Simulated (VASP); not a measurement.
# ZnAs2C (P1) in VASP: notebook, part 2 of 2

VASP 6.6.1. The steps go on from the part before.

## Step 3: Single point, PBE

This run uses another cell than the first one, of 17.23 Å³/atom, 1.010 times its volume.

INCAR

```
SYSTEM = ZnAs2C
  PREC = Accurate
  ENCUT = 520
  EDIFF = 1E-6
  ISMEAR = -1
  SIGMA = 0.039
  LREAL = Auto
  LASPH = .TRUE.
  NELM = 80
  ALGO = Normal
  ISIF = 2
  LWAVE = .FALSE.
  LCHARG = .TRUE.
  GGA = PE
  LELF = .TRUE.
  LVHAR = .TRUE.
  NBANDS = 66
```

KPOINTS

```
Automatic mesh
0
G
  2 2 2
  0 0 0
```

POSCAR

```
ZnAs2C
1.0
    7.0458770000      0.0000000000      0.0000000000
    0.0000000000      7.0458770000      0.0000000000
    0.0000000000      0.0000000000      5.5522940000
Zn As C
4 8 4
Direct
    0.0057619513     -0.0033785716      0.0025596627
   -0.0058114838      0.4949513027     -0.0026552989
    0.4960845896     -0.0039027079     -0.0008020108
    0.5031065686      0.5058135417      0.0074471921
   -0.0003965440      0.2572866373      0.3102546443
    0.2406021280      0.0064816630      0.6961618027
    0.0088474437      0.7571838112      0.2923728463
    0.2487041712      0.4896791414      0.7107943131
    0.5042747695      0.2487344017      0.3022631727
    0.7449367907      0.0092495228      0.7100585812
    0.5055945484      0.7455800037      0.2902023920
    0.7546680136      0.4914129213      0.6977647437
    0.2446329960      0.2528983972      0.5159829433
    0.2655259239      0.7447945799      0.4776033114
    0.7590386548      0.2316475295      0.5103863376
    0.7619922971      0.7569949064      0.5018383393
```

Potentials or basis: VASP PAW PBE potentials, release 64 (Zn, As, C).

On the command line:

```sh
$ cat potpaw_PBE.64/Zn/POTCAR potpaw_PBE.64/As/POTCAR potpaw_PBE.64/C/POTCAR > POTCAR
$ mpirun -np 1 vasp_std > vasp.out
```

OUTCAR:

```text
SYSTEM = ZnAs2C
   PREC = Accurate
   ENCUT = 520
   EDIFF = 1E-6
   ISMEAR = -1
   LREAL = Auto
   LASPH = .TRUE.
   NELM = 80
   ISIF = 2
   GGA = PE

 ion  position               nearest neighbor table
   1  0.006  0.997  0.003-   7 2.33   6 2.37  10 2.45   5 2.51
   2  0.994  0.495  0.997-  12 2.37   8 2.40   5 2.41   7 2.47
   3  0.496  0.996  0.999-  10 2.38  11 2.39   9 2.45   6 2.47
   4  0.503  0.506  0.007-  11 2.31   8 2.44   9 2.44  12 2.47
   5  1.000  0.257  0.310-  15 2.03  13 2.07   2 2.41   1 2.51
   6  0.241  0.006  0.696-  13 2.00  14 2.21   1 2.37   3 2.47
[... 8 lines left out ...]
  15  0.759  0.232  0.510-  10 1.92   5 2.03  12 2.11   9 2.14
  16  0.762  0.757  0.502-   7 2.09  10 2.12  11 2.16  12 2.17

  LATTYP: Found a simple tetragonal cell.
 ALAT       =     7.0458770000
 C/A-ratio  =     0.7880202848

  Lattice vectors:

 A1 = (   7.0458770000,   0.0000000000,   0.0000000000)
 A2 = (   0.0000000000,   7.0458770000,   0.0000000000)
 A3 = (   0.0000000000,   0.0000000000,   5.5522940000)

Analysis of symmetry for initial positions (statically):
=====================================================================
 Subroutine PRICEL returns:
 Original cell was already a primitive cell.

 Routine SETGRP: Setting up the symmetry group for a
 simple tetragonal supercell.

 Subroutine GETGRP returns: Found  1 space group operations
 (whereof  1 operations were pure point group operations)
 out of a pool of 16 trial point group operations.

The static configuration has the point symmetry C_1 .

Analysis of symmetry for dynamics (positions and initial velocities):
=====================================================================
 Subroutine PRICEL returns:
 Original cell was already a primitive cell.

 Routine SETGRP: Setting up the symmetry group for a
 simple tetragonal supercell.

 Subroutine GETGRP returns: Found  1 space group operations
 (whereof  1 operations were pure point group operations)
 out of a pool of 16 trial point group operations.

The dynamic configuration has the point symmetry C_1 .

 Subroutine INISYM returns: Found  1 space group operations
 (whereof  1 operations are pure point group operations),
 and found     1 'primitive' translations

----------------------------------------------------------------------------------------

                                     Primitive cell

  volume of cell :     275.6402

  direct lattice vectors                    reciprocal lattice vectors
     7.045877000  0.000000000  0.000000000     0.141926974  0.000000000  0.000000000
     0.000000000  7.045877000  0.000000000     0.000000000  0.141926974  0.000000000
     0.000000000  0.000000000  5.552294000     0.000000000  0.000000000  0.180105736

  length of vectors
     7.045877000  7.045877000  5.552294000     0.141926974  0.141926974  0.180105736

  position of ions in fractional coordinates (direct lattice)
     0.005761951  0.996621428  0.002559663
     0.994188516  0.494951303  0.997344701
     0.496084590  0.996097292  0.999197989
     0.503106569  0.505813542  0.007447192
     0.999603456  0.257286637  0.310254644
     0.240602128  0.006481663  0.696161803
[... 8 lines left out ...]
     0.759038655  0.231647530  0.510386338
[... 51 lines left out ...]
  0.000000  0.500000  0.000000      1.000000
  0.500000  0.500000  0.000000      1.000000
  0.000000  0.000000  0.500000      1.000000
  0.500000  0.000000  0.500000      1.000000
  0.000000  0.500000  0.500000      1.000000
  0.500000  0.500000  0.500000      1.000000
   k-points           NKPTS =      8   k-points in BZ     NKDIM =      8   number of bands    NBANDS=     66
   number of dos      NEDOS =    301   number of ions     NIONS =     16
   total plane-waves  NPLWV = 122472
   dimension x,y,z NGX =    54 NGY =   54 NGZ =   42
   dimension x,y,z NGXF=   108 NGYF=  108 NGZF=   84
   ions per type =               4   8   4
   NGX,Y,Z   is equivalent  to a cutoff of  12.74, 12.74, 12.58 a.u.
   NGXF,Y,Z  is equivalent  to a cutoff of  25.48, 25.48, 25.15 a.u.
 SYSTEM =  ZnAs2C
   PREC   = accura    normal or accurate (medium, high low for compatibility)
   ISTART =      0    job   : 0-new  1-cont  2-samecut
   ICHARG =      2    charge: 1-file 2-atom 10-const
   ISPIN  =      1    spin polarized calculation?
   LNONCOLLINEAR =      F non collinear calculations
   LSORBIT =      F    spin-orbit coupling
   LASPH  =      T    aspherical Exc in radial PAW
   ENCUT  =  520.0 eV  38.22 Ry    6.18 a.u.  13.10 13.10 10.32*2*pi/ulx,y,z
   NELM   =     80;   NELMIN=  2; NELMDL= -5     # of ELM steps
   EDIFF  = 0.1E-05   stopping-criterion for ELM
   LREAL  =      T    real-space projection
   EDIFFG = 0.1E-04   stopping-criterion for IOM
   NSW    =      0    number of steps for IOM
   IBRION =     -1    ionic relax: 0-MD 1-quasi-New 2-CG
   NFREE  =      0    steps in history (QN), initial steepest desc. (CG)
   ISIF   =      2    stress and relaxation
   ISYM   =      2    0-nonsym 1-usesym 2-fastsym
   POTIM  = 0.5000    time-step for ionic-motion
   TEBEG  =    0.0;   TEEND  =   0.0 temperature during run
   PSTRESS=    0.0 pullay stress
   NELECT =     104.0000    total number of electrons
   NUPDOWN=      -1.0000    fix difference up-down
   EMIN   =  10.00;   EMAX   =-10.00  energy-range for DOS
   EFERMI =   0.00;   METHOD = LEGACY
   ISMEAR =    -1;   SIGMA  =   0.04  broadening in eV -4-tet -1-fermi 0-gaus
   EFERMI_NEDOS =   21; number of points for ismear=-14 and -15
   IALGO  =     38    algorithm
   IMIX   =      4    mixing-type and parameters
     AMIX     =   0.40;   BMIX     =  1.00
     AMIX_MAG =   1.60;   BMIX_MAG =  1.00
  volume/ion in A,a.u.               =      17.23       116.26
  Fermi-wavevector in a.u.,A,eV,Ry     =   1.182965  2.235479 19.040065  1.399405
  Thomas-Fermi vector in A             =   2.319208
   LORBIT       =      0    0 simple, 1 ext, 2 COOP (PROOUT), +10 PAW based schemes
   GGA     = PE    functional components
   LHFCALC =     F    Hartree Fock is set to
   AEXX    =    0.0000 exact exchange contribution
   IVDW    =     0    specifies the selected vdW correction
   LEPSILON=     F    determine dielectric tensor
   LRPA    =     F    only Hartree local field effects (RPA)
 non-spin polarized calculation
  energy-cutoff  :      520.00
  volume of cell :      275.64
 maximum number of plane-waves:      7509
 NGX is ok and might be reduce to    54
   NGX = 27   NGY = 27   NGZ = 21

 number of electron     104.0000035 magnetization

 Free energy of the ion-electron system (eV)
  ---------------------------------------------------
  ext. energy  EPLUGINS =         0.00000000
  ---------------------------------------------------
  free energy    TOTEN  =       -68.14104354 eV

  energy without entropy =      -68.07992305  energy(sigma->0) =      -68.11048329

 E-fermi :   4.8598     XC(G=0): -10.1958

 val. band max:        4.8466899675   @ k =   0.0000   0.5000   0.5000
 cond. band min:       4.8693135112   @ k =   0.0000   0.0000   0.0000
 fundamental gap:      0.0226235437
 Fermi energy:         4.8597896217

 k-point     1 :       0.0000    0.0000    0.0000
  band No.  band energies     occupation
      1     -10.9466      2.00000
      2      -9.5127      2.00000
      3      -9.3620      2.00000
      4      -7.6543      2.00000
      5      -7.6294      2.00000
      6      -7.2605      2.00000
[... 525 lines left out ...]
     63       8.2873      0.00000
     64       8.3687      0.00000
 [bands above 64 left out]

------------------------ aborting loop because EDIFF is reached ----------------------------------------

  FORCE on cell =-STRESS in cart. coord.  units (eV):
  Direction    XX          YY          ZZ          XY          YZ          ZX
  --------------------------------------------------------------------------------------
  -------------------------------------------------------------------------------------
  Total        3.2875765      6.2296104      3.5314058      0.1118597     -0.8770080     -0.9030095
  in kB       19.1092604     36.2100311     20.5265347      0.6501919     -5.0976680     -5.2488035
  external PRESSURE =      25.2819420 kB  Pullay stress =       0.0000000 kB

 VOLUME and BASIS-vectors are now :
 -----------------------------------------------------------------------------
  energy-cutoff  :      520.00
  volume of cell :      275.64
      direct lattice vectors                 reciprocal lattice vectors
     7.045877000  0.000000000  0.000000000     0.141926974  0.000000000  0.000000000
     0.000000000  7.045877000  0.000000000     0.000000000  0.141926974  0.000000000
     0.000000000  0.000000000  5.552294000     0.000000000  0.000000000  0.180105736

 POSITION                                       TOTAL-FORCE (eV/Angst)
 -----------------------------------------------------------------------------------
      0.04060      7.02207      0.01421        -0.273330      0.643842     -0.041699
      7.00493      3.48737      5.53755        -0.016817      0.280695      0.469364
      3.49535      7.01838      5.54784        -0.422833      0.314343      0.011528
      3.54483      3.56390      0.04135         0.170422     -0.731552     -0.714664
      7.04308      1.81281      1.72263         0.208453     -0.437079     -0.244198
      1.69525      0.04567      3.86530         0.528224     -0.784418     -0.052187
[... 8 lines left out ...]
      5.34809      1.63216      2.83381        -0.321078      1.115612     -0.813171
      5.36890      5.33369      2.78635        -0.158091     -0.225579      0.034422
 -----------------------------------------------------------------------------------
    total drift:                               -0.000551     -0.021333      0.009672

  FREE ENERGIE OF THE ION-ELECTRON SYSTEM (eV)
  ---------------------------------------------------
  free  energy   TOTEN  =       -68.1410435391 eV

  energy  without entropy=      -68.0799230490  energy(sigma->0) =      -68.11048329
```

Wall time 4.1 min (1 thread of AMD EPYC 9R45 (Zen 5), shared host); peak memory 0.35 GiB.

What came out:

```yaml
Free_energy: -68.1410 eV
Pressure: 2.5 GPa
Largest_force: 1.417 eV/Å
Band_gap_on_the_k_mesh: zero (band 52 reaches 4.93 eV, above the bottom of band 53 at 4.70 eV)
```

Forces in eV/Å, atoms in the order of the input:
```
Zn  -0.273  0.644 -0.042
Zn  -0.017  0.281  0.469
Zn  -0.423  0.314  0.012
Zn   0.170 -0.732 -0.715
As   0.208 -0.437 -0.244
As   0.528 -0.784 -0.052
As  -0.150 -0.571  0.432
As   0.434  0.962 -0.336
As  -0.051 -0.251  0.385
As   0.351 -1.286  0.140
As   0.533  0.594  0.746
As  -0.486  0.555 -0.313
C    0.359 -0.169 -0.915
C   -0.704 -0.010  1.211
C   -0.321  1.116 -0.813
C   -0.158 -0.226  0.034
```

Caveat: the k points lie up to 0.57 Å⁻¹ apart; forces of over 1 eV/Å act on the atoms, so gaps and moduli don't describe the material at rest.
